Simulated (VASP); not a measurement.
# Al37N36 (a cell with a defect) in VASP: notebook, part 2 of 2

VASP 6.6.1. The steps go on from the part before.

**4. Single point, PBE**

Input file INCAR:

```
SYSTEM = Al37N36
ALGO = Normal ; EDIFF = 1E-6
ENCUT = 520 ; GGA = PE
GGA_COMPAT = .FALSE. ; ISIF = 2
ISMEAR = -1 ; LASPH = .TRUE.
LCHARG = .FALSE. ; LREAL = Auto
LWAVE = .FALSE. ; NBANDS = 188
NELECT = 290.0 ; NELM = 120
PREC = Accurate ; SIGMA = 0.01
```

Input file KPOINTS:

```
Automatic mesh
0
Gamma
  1 1 1
  0.25 0.25 0.25
```

Input file POSCAR:

```
Al37N36
1.0
    9.3892708700      0.0000000900      0.0000000000
   -4.6946355100      8.1313470500      0.0000000000
    0.0000000000      0.0000000000     10.0348065900
Al N
37 36
Direct
    0.2226990421      0.1105394930      0.2487005582
    0.1105929171      0.2225744368      0.4965783800
    0.2218128006      0.1113787143      0.7483115826
    0.1108327168      0.2222771921      1.0030947692
    0.2223360946      0.4437626334      0.2459333897
    0.1103199642      0.5564351100      0.4983549962
    0.2108681188      0.4385008977      0.7539557372
    0.1094501911      0.5549524528      1.0012143144
    0.2270636451      0.7765836264      0.2484421576
    0.1117946001      0.8892902917      0.4975494002
    0.2204929471      0.7774842153      0.7506424695
    0.1141276374      0.8895947923      0.9999543001
    0.5565754903      0.1061337002      0.2483926300
    0.4440029572      0.2214125100      0.4975657433
    0.5556348344      0.1127007548      0.7506772485
    0.4435293787      0.2190601322      0.9999350670
    0.5516867057      0.4435632778      0.2314315656
    0.4190929179      0.5394927723      0.5290262401
    0.5560833345      0.4385433223      0.7532904528
    0.4359779252      0.5452791442      0.9796430964
    0.5651166858      0.7678169325      0.1900690345
    0.4441865855      0.8889634049      0.5063176808
    0.5545971757      0.7785369277      0.7437250467
    0.4433610969      0.8896928044      0.9937259787
    0.8893238998      0.1108294744      0.2459416609
    0.7766782520      0.2229324267      0.4983550959
    0.8946386456      0.1223144103      0.7539616167
    0.7781089294      0.2236240710      1.0012105276
    0.8890089242      0.4442512290      0.2478529085
    0.7836246838      0.5495045165      0.5087736325
    0.8896746864      0.4434714074      0.7515459249
    0.7792237853      0.5540449697      0.9964678353
    0.8897366349      0.7815668032      0.2314779043
    0.7936802845      0.9141374588      0.5290251439
    0.8946775717      0.7771894227      0.7532875629
    0.7878267396      0.8971475309      0.9797349766
    0.6479950934      0.6852345506      0.3828534178
    0.2215813144      0.1116593566      0.4391326291
    0.1118527470      0.2212458746      0.1932254481
    0.2216513519      0.1114671375      0.9393675818
    0.1111656335      0.2219891709      0.6861447641
    0.2205156816      0.4449569005      0.4398438535
    0.1108231115      0.5546618491      0.1913629309
    0.2112163932      0.4396202694      0.9379247039
    0.1101691766      0.5557660941      0.6880846121
    0.2236611585      0.7784702757      0.4396346816
    0.1156963923      0.8882337631      0.1907966021
    0.2206714441      0.7762758054      0.9399570301
    0.1114895619      0.8887781994      0.6872087606
    0.5546787028      0.1094471733      0.4395534643
    0.4449816565      0.2175494354      0.1907745787
    0.5566745085      0.1123609587      0.9400455221
    0.4443872053      0.2217675557      0.6872466288
    0.5560845462      0.4564114564      0.4430975286
    0.4267633221      0.5350648466      0.1643485587
    0.5575186501      0.4396587586      0.9397270307
    0.4366523475      0.5449211469      0.7112958218
    0.5605535281      0.7725132024      0.5014773284
    0.4482911304      0.8849308627      0.1860275017
    0.5560077500      0.7771183435      0.9411887429
    0.4414980431      0.8917339176      0.6964395315
    0.8881919826      0.1127248554      0.4398614921
    0.7785094171      0.2224225480      0.1913710028
    0.8934854042      0.1218881587      0.9379773208
    0.7772804408      0.2229763308      0.6881183945
    0.8886802480      0.4446303789      0.4388924650
    0.7799892941      0.5534337548      0.1856367617
    0.8890599799      0.4439831307      0.9396919527
    0.7783334925      0.5550168874      0.6934075846
    0.8768011939      0.7772336960      0.4431367919
    0.7978617748      0.9062961995      0.1644828911
    0.8935563744      0.7757517765      0.9397419786
    0.7881892357      0.8965156553      0.7112879492
```

Launch:

```bash
$ cat potpaw_PBE.64/Al/POTCAR potpaw_PBE.64/N/POTCAR > POTCAR
$ mpirun -np 1 vasp_std > vasp.out
```

Run time: 51 min. Hardware: 1 thread of Oxide Virtual Turin-like, shared host; peak memory 1 GiB.

The run converged. Its results:

```
Free energy   : -541.7019 eV
Largest force : 0.073 eV/Å
```

Forces in eV/Å, atoms in the order of the input:
```
Al   0.036 -0.019 -0.001
Al  -0.017  0.011  0.007
Al   0.019 -0.013 -0.001
Al  -0.023  0.016  0.004
Al   0.021 -0.011 -0.003
Al  -0.032  0.021  0.003
Al   0.019 -0.026  0.004
Al  -0.027  0.010  0.004
Al   0.021 -0.016 -0.003
Al  -0.018  0.012 -0.004
Al   0.030 -0.015 -0.004
Al  -0.024  0.013  0.002
Al   0.023 -0.010 -0.005
Al  -0.032  0.009 -0.010
Al   0.023 -0.026  0.002
Al  -0.026  0.018  0.008
Al   0.026 -0.006  0.008
Al  -0.001  0.041 -0.007
Al   0.030 -0.015 -0.001
Al  -0.022  0.011 -0.008
Al   0.029 -0.012  0.009
Al  -0.035  0.023 -0.006
Al   0.028 -0.012 -0.006
Al  -0.035  0.025  0.003
Al   0.020 -0.014 -0.002
Al  -0.026  0.014  0.000
Al   0.028 -0.009  0.011
Al  -0.027  0.021  0.008
Al   0.019 -0.015  0.003
Al  -0.017  0.023 -0.008
Al   0.022 -0.009 -0.002
Al  -0.028  0.012  0.002
Al   0.008 -0.010  0.006
Al  -0.041 -0.023 -0.005
Al   0.033 -0.017  0.000
Al  -0.021  0.013 -0.009
Al  -0.006  0.005  0.002
N    0.059 -0.032  0.004
N   -0.048  0.026 -0.018
N    0.032 -0.017 -0.001
N   -0.026  0.012 -0.011
N    0.030 -0.012 -0.038
N   -0.043  0.026  0.001
N    0.041 -0.021  0.009
N   -0.040  0.024  0.005
N    0.039 -0.029  0.009
N   -0.035  0.023 -0.008
N    0.044 -0.014  0.002
N   -0.041  0.025  0.006
N    0.043 -0.012  0.019
N   -0.038  0.021 -0.006
N    0.049 -0.023 -0.011
N   -0.032  0.018 -0.001
N    0.020 -0.037  0.008
N   -0.030  0.036  0.026
N    0.045 -0.029  0.002
N   -0.044  0.041 -0.016
N    0.038 -0.011  0.000
N   -0.044  0.015  0.002
N    0.062 -0.037  0.014
N   -0.047  0.022  0.034
N    0.024 -0.020 -0.037
N   -0.043  0.023 -0.001
N    0.036 -0.025  0.002
N   -0.033  0.027  0.001
N    0.047 -0.037  0.001
N   -0.029  0.003 -0.020
N    0.028 -0.011 -0.006
N   -0.044  0.013  0.018
N    0.039 -0.008  0.000
N   -0.031  0.010  0.023
N    0.047 -0.029  0.001
N   -0.052  0.021 -0.016
```

Levels at points of the mesh, in eV from the Fermi level:
| k point | band 143 | band 144 | band 145 | band 146 | band 147 | band 148 |
| --- | --- | --- | --- | --- | --- | --- |
| (0.25, 0.25, 0.25) | -3.29 | -3.14 | -0.26 | 1.71 | 1.81 | 2.15 |

Caveat: the cell carries a net charge on a neutralising background, which shifts energy and pressure; the cell is charged against a uniform background, so pressure and absolute levels hang on convention.
